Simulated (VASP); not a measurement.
# Al2O3 (R-3c) in VASP: notebook, part 2 of 2

VASP 6.6.1.

### 3 Dielectric tensor, PBE

The input, INCAR:

```
SYSTEM = Al2O3
PREC     = Accurate       ! precision mode
ENCUT    = 520            ! plane-wave cutoff, eV
EDIFF    = 1E-8           ! SCF threshold, eV
ISMEAR   = 0              ! smearing method
SIGMA    = 0.01           ! smearing width, eV
LREAL    = .FALSE.        ! projectors in reciprocal space
LASPH    = .TRUE.         ! aspherical terms in the spheres
NELM     = 120            ! most SCF steps
ALGO     = Normal         ! electronic algorithm
ISIF     = 2              ! what is computed and relaxed
LWAVE    = .FALSE.        ! write WAVECAR
LCHARG   = .FALSE.        ! write CHGCAR
GGA      = PE             ! functional
LEPSILON = .TRUE.         ! dielectric tensor by DFPT
GGA_COMPAT= .FALSE.
```

The input, KPOINTS:

```
regular mesh
0
G
  5 5 5
  0 0 0
```

The input, POSCAR:

```
Al2O3
1.0
    2.4025136104      1.3870918797      4.3720844159
   -2.4025136104      1.3870918797      4.3720844159
    0.0000000000     -2.7741837594      4.3720844159
Al O
4 6
Direct
    0.6479040000      0.6479040000      0.6479040000
    0.8520960000      0.8520960000      0.8520960000
    0.1479040000      0.1479040000      0.1479040000
    0.3520960000      0.3520960000      0.3520960000
    0.4438545000      0.0561455000      0.7500000000
    0.9438545000      0.2500000000      0.5561455000
    0.0561455000      0.7500000000      0.4438545000
    0.7500000000      0.4438545000      0.0561455000
    0.2500000000      0.5561455000      0.9438545000
    0.5561455000      0.9438545000      0.2500000000
```

Potentials or basis: VASP PAW PBE potentials, release 64 (Al, O).

Run with:

```
$ cat potpaw_PBE.64/Al/POTCAR potpaw_PBE.64/O/POTCAR > POTCAR
$ mpirun -np 1 vasp_std > vasp.out
```

OUTCAR:

```text
SYSTEM = Al2O3
   PREC = Accurate
   ENCUT = 520
   EDIFF = 1E-8
   ISMEAR = 0
   LREAL = .FALSE.
   LASPH = .TRUE.
   NELM = 120
   ISIF = 2
   GGA = PE
   LEPSILON = .TRUE.

 ion  position               nearest neighbor table
   1  0.648  0.648  0.648-   6 1.87  10 1.87   9 1.87   5 1.99   7 1.99   8 1.99   2 2.68   4 2.82
                             4 2.82   4 2.82   2 3.25   2 3.25   2 3.25
   2  0.852  0.852  0.852-   9 1.87  10 1.87   6 1.87   5 1.99   8 1.99   7 1.99   1 2.68   3 2.82
                             3 2.82   3 2.82   1 3.25   1 3.25   1 3.25
   3  0.148  0.148  0.148-   8 1.87   5 1.87   7 1.87  10 1.99   9 1.99   6 1.99   4 2.68   2 2.82
                             2 2.82   2 2.82   4 3.25   4 3.25   4 3.25
   4  0.352  0.352  0.352-   7 1.87   5 1.87   8 1.87  10 1.99   6 1.99   9 1.99   3 2.68   1 2.82
                             1 2.82   1 2.82   3 3.25   3 3.25   3 3.25
   5  0.444  0.056  0.750-   3 1.87   4 1.87   1 1.99   2 1.99
   6  0.944  0.250  0.556-   1 1.87   2 1.87   4 1.99   3 1.99
   7  0.056  0.750  0.444-   4 1.87   3 1.87   1 1.99   2 1.99
   8  0.750  0.444  0.056-   3 1.87   4 1.87   2 1.99   1 1.99
   9  0.250  0.556  0.944-   2 1.87   1 1.87   3 1.99   4 1.99
  10  0.556  0.944  0.250-   1 1.87   2 1.87   3 1.99   4 1.99

  LATTYP: Found a trigonal (rhomboedric) cell.
 ALAT       =     5.1779549699
 COS(alpha) =     0.5694286086

  Lattice vectors:

 A1 = (   2.4025136104,   1.3870918797,   4.3720844159)
 A2 = (  -2.4025136104,   1.3870918797,   4.3720844159)
 A3 = (   0.0000000000,  -2.7741837594,   4.3720844159)

Analysis of symmetry for initial positions (statically):
=====================================================================
 Subroutine PRICEL returns:
 Original cell was already a primitive cell.

 Routine SETGRP: Setting up the symmetry group for a
 trigonal (rhombohedral) supercell.

 Subroutine GETGRP returns: Found 12 space group operations
 (whereof  6 operations were pure point group operations)
 out of a pool of 12 trial point group operations.

The static configuration has the point symmetry S_6 .
 The point group associated with its full space group is D_3d.

Analysis of symmetry for dynamics (positions and initial velocities):
=====================================================================
 Subroutine PRICEL returns:
 Original cell was already a primitive cell.

 Routine SETGRP: Setting up the symmetry group for a
 trigonal (rhombohedral) supercell.

 Subroutine GETGRP returns: Found 12 space group operations
 (whereof  6 operations were pure point group operations)
 out of a pool of 12 trial point group operations.

The dynamic configuration has the point symmetry S_6 .
 The point group associated with its full space group is D_3d.

 Subroutine INISYM returns: Found 12 space group operations
 (whereof  6 operations are pure point group operations),
 and found     1 'primitive' translations

----------------------------------------------------------------------------------------

                                     Primitive cell

  volume of cell :      87.4200

[... 792 lines left out ...]
 -----------------------------------------------------------------------------------
      0.00000      0.00000      8.49807         0.000000     -0.000000     -0.012645
      0.00000      0.00000     11.17631         0.000000     -0.000000      0.012645
      0.00000      0.00000      1.93995         0.000000     -0.000000     -0.012645
      0.00000      0.00000      4.61818         0.000000     -0.000000      0.012645
      0.93148     -1.38709      5.46511        -0.006315     -0.000000      0.000000
      1.66699      0.11314      7.65115        -0.003157     -0.005469     -0.000000
     -1.66699     -0.11314      5.46511         0.003157      0.005469     -0.000000
      0.73552      1.50023      5.46511         0.003157     -0.005469     -0.000000
     -0.73552     -1.50023      7.65115        -0.003157      0.005469     -0.000000
     -0.93148      1.38709      7.65115         0.006315     -0.000000      0.000000
 -----------------------------------------------------------------------------------
    total drift:                               -0.000000      0.000000     -0.000000

  FREE ENERGIE OF THE ION-ELECTRON SYSTEM (eV)
  ---------------------------------------------------
  free  energy   TOTEN  =       -74.8117570946 eV

  energy  without entropy=      -74.8117570946  energy(sigma->0) =      -74.81175709

 HEAD OF MICROSCOPIC STATIC DIELECTRIC TENSOR (INDEPENDENT PARTICLE, excluding Hartree and local field effects)
 ------------------------------------------------------
           3.343255     0.000000     0.000000
           0.000000     3.343255     0.000000
           0.000000     0.000000     3.301146
 ------------------------------------------------------

 Free energy of the ion-electron system (eV)
  ---------------------------------------------------
  ---------------------------------------------------
  free energy    TOTEN  =        -0.60058700 eV

  energy without entropy =       -0.60058700

------------------------ aborting loop because EDIFF is reached ----------------------------------------

--------------------------------------- Ionic step        2  -------------------------------------------

------------------------ aborting loop because EDIFF is reached ----------------------------------------

--------------------------------------- Ionic step        3  -------------------------------------------

 Free energy of the ion-electron system (eV)
  ---------------------------------------------------
  ---------------------------------------------------
  free energy    TOTEN  =        -0.59129082 eV

  energy without entropy =       -0.59129082

------------------------ aborting loop because EDIFF is reached ----------------------------------------

 PIEZOELECTRIC TENSOR FIELD DIRECTION 3  (e Angst)
 -----------------------------------------------------------------------------
    -0.00015  0.00000  0.00000           ( -0.00001  0.00000  0.00000)
     0.00000 -0.00015 -0.00000           (  0.00000 -0.00001 -0.00000)
     0.00000 -0.00000  0.00000           (  0.00000 -0.00000 -0.00004)

 PIEZOELECTRIC TENSOR FIELD DIRECTION 3  (C/m^2)
 -----------------------------------------------------------------------------
    -0.00003  0.00000  0.00000
     0.00000 -0.00003 -0.00000
     0.00000 -0.00000  0.00000

 MACROSCOPIC STATIC DIELECTRIC TENSOR (including local field effects in DFT)
 ------------------------------------------------------
           3.270922    -0.000000     0.000000
           0.000000     3.270922     0.000000
          -0.000000     0.000000     3.237017
 ------------------------------------------------------

 PIEZOELECTRIC TENSOR (including local field effects)  for field in x, y, z        (e  Angst)
          XX          YY          ZZ          XY          YZ          ZX
  --------------------------------------------------------------------------------
  x     0.00000     0.00000     0.00000     0.00000     0.00000     0.00000
  y     0.00000     0.00000     0.00000     0.00000     0.00000     0.00000
  z     0.00000     0.00000     0.00000     0.00000     0.00000     0.00000

 PIEZOELECTRIC TENSOR (including local field effects)  for field in x, y, z        (C/m^2)
          XX          YY          ZZ          XY          YZ          ZX
  --------------------------------------------------------------------------------
  x     0.00000     0.00000     0.00000     0.00000     0.00000     0.00000
  y     0.00000     0.00000     0.00000     0.00000     0.00000     0.00000
  z     0.00000     0.00000     0.00000     0.00000     0.00000     0.00000

 BORN EFFECTIVE CHARGES (including local field effects) (in |e|, cummulative output)
 ---------------------------------------------------------------------------------
 ion    1
    1     2.97854    -0.03436    -0.00000
    2     0.03436     2.97854     0.00000
    3     0.00000     0.00000     2.95035
 ion    2
    1     2.97854     0.03436     0.00000
    2    -0.03436     2.97854    -0.00000
    3     0.00000    -0.00000     2.95035
 ion    3
    1     2.97854     0.03436     0.00000
    2    -0.03436     2.97854     0.00000
    3     0.00000     0.00000     2.95035
 ion    4
    1     2.97854    -0.03436    -0.00000
    2     0.03436     2.97854     0.00000
    3     0.00000     0.00000     2.95035
 ion    5
[... 8 lines left out ...]
    1    -1.93584    -0.08635     0.23032
    2    -0.08635    -2.03555    -0.13297
    3     0.31386    -0.18121    -1.96690
 ion    8
    1    -1.93584     0.08635    -0.23032
    2     0.08635    -2.03555    -0.13297
    3    -0.31386    -0.18121    -1.96690
 ion    9
    1    -1.93584     0.08635    -0.23032
    2     0.08635    -2.03555    -0.13297
    3    -0.31386    -0.18121    -1.96690
 ion   10
    1    -2.08541     0.00000     0.00000
    2     0.00000    -1.88598     0.26595
    3     0.00000     0.36242    -1.96690
```

Run time: 12 min. Hardware: 1 thread of Oxide Virtual Turin-like, shared host; peak memory 0.39 GiB.

Results:

```yaml
Band_gap_on_the_k_mesh: 5.88 eV
Electronic_dielectric_tensor_diagonal: 3.27, 3.27, 3.24
Born_charges_mean_of_the_diagonal: Al +2.97; O -1.98 e
```

Electronic dielectric tensor:
```
3.27 0.00 0.00
0.00 3.27 0.00
0.00 0.00 3.24
```

Born effective charge tensors (e):
atom 1, Al
```
 2.98 -0.03  0.00
 0.03  2.98  0.00
 0.00  0.00  2.95
```
atom 2, Al
```
 2.98  0.03  0.00
-0.03  2.98  0.00
 0.00  0.00  2.95
```
atom 3, Al
```
 2.98  0.03  0.00
-0.03  2.98  0.00
 0.00  0.00  2.95
```
atom 4, Al
```
 2.98 -0.03  0.00
 0.03  2.98  0.00
 0.00  0.00  2.95
```
atom 5, O
```
-2.09  0.00  0.00
 0.00 -1.89  0.27
 0.00  0.36 -1.97
```
atom 6, O
```
-1.94 -0.09  0.23
-0.09 -2.04 -0.13
 0.31 -0.18 -1.97
```
atom 7, O
```
-1.94 -0.09  0.23
-0.09 -2.04 -0.13
 0.31 -0.18 -1.97
```
atom 8, O
```
-1.94  0.09 -0.23
 0.09 -2.04 -0.13
-0.31 -0.18 -1.97
```
atom 9, O
```
-1.94  0.09 -0.23
 0.09 -2.04 -0.13
-0.31 -0.18 -1.97
```
atom 10, O
```
-2.09  0.00  0.00
 0.00 -1.89  0.27
 0.00  0.36 -1.97
```
